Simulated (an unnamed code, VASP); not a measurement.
**One calculation of La, two programs**

Contents of INCAR:

```
PREC     = Accurate       # precision mode
ENCUT    = 600            # plane-wave cutoff, eV
EDIFF    = 1E-6           # SCF threshold, eV
ISMEAR   = -1             # smearing method
SIGMA    = 0.05           # smearing width, eV
LREAL    = False          # projectors in reciprocal space
LASPH    = True           # aspherical terms in the spheres
NELM     = 100            # most SCF steps
ALGO     = Normal         # electronic algorithm
ISIF     = 3              # what is computed and relaxed
LWAVE    = False          # write WAVECAR
LCHARG   = False          # write CHGCAR
GGA      = RP             # functional
IVDW     = 12             # dispersion correction
IBRION   = 2              # ionic algorithm
NSW      = 80             # ionic steps
EDIFFG   = -0.005         # ionic threshold
```

The input KPOINTS:

```
regular mesh
0
Gamma
  8 8 5
```

Contents of POSCAR:

```
La
1.0
    3.7500000000      0.0000000000      0.0000000000
   -1.8750000000      3.2475952642      0.0000000000
    0.0000000000      0.0000000000      6.0700000000
La
2
Direct
    0.6666666667      0.3333333333      0.7500000000
    0.3333333333      0.6666666667      0.2500000000
```

input.yaml

```yaml
crystal:
  lattice:
    - [3.75, 0.0, 0.0]
    - [-1.875, 3.2475952642, 0.0]
    - [0.0, 0.0, 6.07]
  atoms:
    - { symbol: La, position: [0.6666666667, 0.3333333333, 0.75] }
    - { symbol: La, position: [0.3333333333, 0.6666666667, 0.25] }
kpoints:
  mp_grid: { grid: [8, 8, 5] }
scf:
  occupations: { method: fermi_dirac, width: 0.05 }
hamiltonian:
  xc: rpbe
  dispersion: d3bj
  pseudopotentials: { kind: all_electron, lapw: { basis_error: 0.001 } }
output:
  forces: true
  stress: true
relax:
  f_tol: 0.005
  max_steps: 60
  cell: {}
```

Alike in both runs: task relaxation of cell and atoms; functional RPBE; dispersion D3(BJ); k mesh 8 × 8 × 5; occupations fermi-dirac, width 0.05 eV; no spin polarisation.

```csv
,VASP,unnamed code
version,VASP 6.6.1,unnamed code
potentials or method,"VASP PAW PBE potentials, release 64 (La), cutoff 600 eV","all-electron LAPW, scalar-relativistic"
```

|  | VASP | unnamed code | unnamed code less VASP |
| --- | --- | --- | --- |
| relaxed volume (Å³/atom) | 18.40 | 18.37 | -0.033 |
| relaxed length of the cell vector where the two differ most in proportion (Å) | 2.928 | 2.925 | -0.0033 |

VASP's potentials were made for PBE, not for RPBE. The unnamed code ran all-electron here, and VASP with PAW potentials.

Spin-orbit coupling is off throughout. Noted on VASP's run: the volume moved by over 15 %. Noted on the unnamed code's run: the volume moved by over 15 %.

Cost of the runs:

- unnamed code: 27 s of wall time on 2 threads of an Arm Neoverse V2, started by `dft run input.yaml --threads 2 --pin off --max-ram 6144MiB --backend cpu --events-out ev --progress --plain --runs-dir out`.

Each time is that of a single run on a shared host, so it is rough. The unnamed code's time covers its whole relaxation, of 11 steps. The unnamed code was a development build.
